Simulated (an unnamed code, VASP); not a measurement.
## P in VASP and in the unnamed code

```
P
1.0
     2.70578    0.00000    0.00000
    -1.35289    2.34327    0.00000
     0.00000    0.00000    9.29949
P
4
Direct
  0.00000 0.00000 0.00000
  0.00000 0.00000 0.50000
  0.33333 0.66667 0.75000
  0.66667 0.33333 0.25000
```

Alike in both runs: functional r2SCAN; k mesh 6 × 6 × 2; occupations gaussian, width 0.1 eV; no spin polarisation.

The unnamed code relaxed the structure, and its values are those at the end. VASP's run is a single point on that final structure, the one shown.

```csv
,VASP,unnamed code
version,VASP 6.6.1,unnamed code
potentials or method,"VASP PAW PBE potentials, release 64 (P)","scalar-relativistic, plane waves, PAW"
plane-wave cutoff (eV),520,500
valence electrons in the cell,20,20
```

|  | VASP | unnamed code | unnamed code less VASP |
| --- | --- | --- | --- |
| gap on the k mesh at the Fermi level (eV) | none | none | - |
| pressure (GPa) | -0.1 | 0.0 | +0.08 |

VASP's potentials were made for PBE, not for r2SCAN. A gap of «none» marks a metal or a gap that the smearing closes.

The k mesh is coarse, so the values compare programs but aren't converged.
